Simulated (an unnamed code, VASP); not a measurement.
# One calculation of MgSe, two programs

The input INCAR:

```
SYSTEM = MgSe
PREC     = Accurate       ! precision mode
ENCUT    = 600            ! plane-wave cutoff, eV
EDIFF    = 1E-6           ! SCF threshold, eV
ISMEAR   = 0              ! smearing method
SIGMA    = 0.1            ! smearing width, eV
LREAL    = .False.        ! projectors in reciprocal space
LASPH    = .True.         ! aspherical terms in the spheres
NELM     = 120            ! most SCF steps
ALGO     = Normal         ! electronic algorithm
ISIF     = 2              ! what is computed and relaxed
LWAVE    = .False.        ! write WAVECAR
LCHARG   = .False.        ! write CHGCAR
NBANDS   = 11             ! bands
GGA_COMPAT= .False.
```

The input KPOINTS:

```
Automatic mesh
0
Gamma
  6 6 6
  0 0 0
```

The input POSCAR:

```
MgSe
1.0
    0.0000000000      2.9689276900      2.9689276900
    2.9689276900      0.0000000000      2.9689276900
    2.9689276900      2.9689276900      0.0000000000
Mg Se
1 1
Direct
    0.0000000000      0.0000000000      0.0000000000
    0.2500000000      0.2500000000      0.2500000000
```

Input for the unnamed code:

```yaml
crystal:
  lattice:
    - [0.0, 2.96892769, 2.96892769]
    - [2.96892769, 0.0, 2.96892769]
    - [2.96892769, 2.96892769, 0.0]
  atoms:
    - { symbol: Mg, position: [0.0, 0.0, 0.0] }
    - { symbol: Se, position: [0.25, 0.25, 0.25] }
basis:
  ecutwfc: 420
kpoints:
  mp_grid: { grid: [6, 6, 6] }
hamiltonian:
  xc: lda
scf:
  occupations: { method: gaussian, width: 0.1 }
output:
  forces: true
  stress: true
  eigenvalues: true
```

Alike in both runs: task single point; functional LDA; k mesh 6 × 6 × 6; occupations gaussian, width 0.1 eV; no spin polarisation.

|  | VASP | unnamed code |
| --- | --- | --- |
| version | VASP 6.6.1 | unnamed code |
| potentials or method | VASP PAW LDA potentials, release 64 (Mg, Se), cutoff 600 eV | scalar-relativistic, plane waves, PAW |
| valence electrons in the cell | 8 | 26 |

```tsv
	VASP	unnamed code	unnamed code less VASP
gap on the k mesh at the Fermi level (eV)	2.42	2.40	-0.018
least direct gap on the mesh (eV)	2.42	2.40	-0.018
pressure (GPa)	-1.7	-1.6	+0.15
```

LDA's correlation is that of Perdew and Zunger in VASP and of Perdew and Wang (1992) in the unnamed code. VASP's potentials hold 8 valence electrons a cell and the unnamed code's 26, so a difference there can come from the potentials and not from the codes.

Run times:

- unnamed code: 0.88 s of wall time on 4 threads of an Intel Xeon at 2.7 GHz, started by `dft run input.yaml --threads 4 --pin off --max-ram 8192MiB --backend cpu --events-out ev --progress --plain --runs-dir out`.

Each time is that of a single run on a host shared with other jobs, which can slow it. A time includes anything else that the run computed. The unnamed code was a development build.
